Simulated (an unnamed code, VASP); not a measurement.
**InSb in VASP and in the unnamed code**

```
In Sb
1.0
     0.02822    3.27385    3.24563
     3.27385    0.02822    3.24563
     3.30207    3.30207    0.00000
In Sb
1 1
Direct
  0.00146 0.00146 0.99854
  0.24854 0.24854 0.25146
```

Alike in both runs: task single point; functional r2SCAN; k mesh 10 × 10 × 10; occupations gaussian, width 0.01 eV; no spin polarisation.

|  | VASP | unnamed code |
| --- | --- | --- |
| version | VASP 6.6.1 | unnamed code |
| potentials or method | VASP PAW PBE potentials, release 64 (In_d, Sb) | scalar-relativistic, plane waves, PAW |
| plane-wave cutoff (eV) | 550 | 500 |
| valence electrons in the cell | 18 | 28 |

|  | VASP | unnamed code | unnamed code less VASP |
| --- | --- | --- | --- |
| gap on the k mesh at the Fermi level (eV) | 0.06 | 0.06 | +0.001 |
| least direct gap on the mesh (eV) | 0.06 | 0.06 | +0.001 |

VASP's potentials were made for PBE, not for r2SCAN. The functional is the same, so the differences come from potentials, cutoffs and numerics. VASP's potentials hold 18 valence electrons a cell and the unnamed code's 28, so a difference there can come from the potentials and not from the codes.

Neither program's run includes spin-orbit coupling.

How long it took:

- unnamed code: 20 s of wall time on 3 threads of an Intel Xeon at 2.3 GHz, started by `dft run input.yaml --threads 3 --pin off --max-ram 6144MiB --backend cpu --events-out ev --progress --plain --runs-dir out`.

Each time is that of a single run on a host shared with other jobs, which can slow it. A run may also have computed things that aren't shown. The unnamed code was a development build.
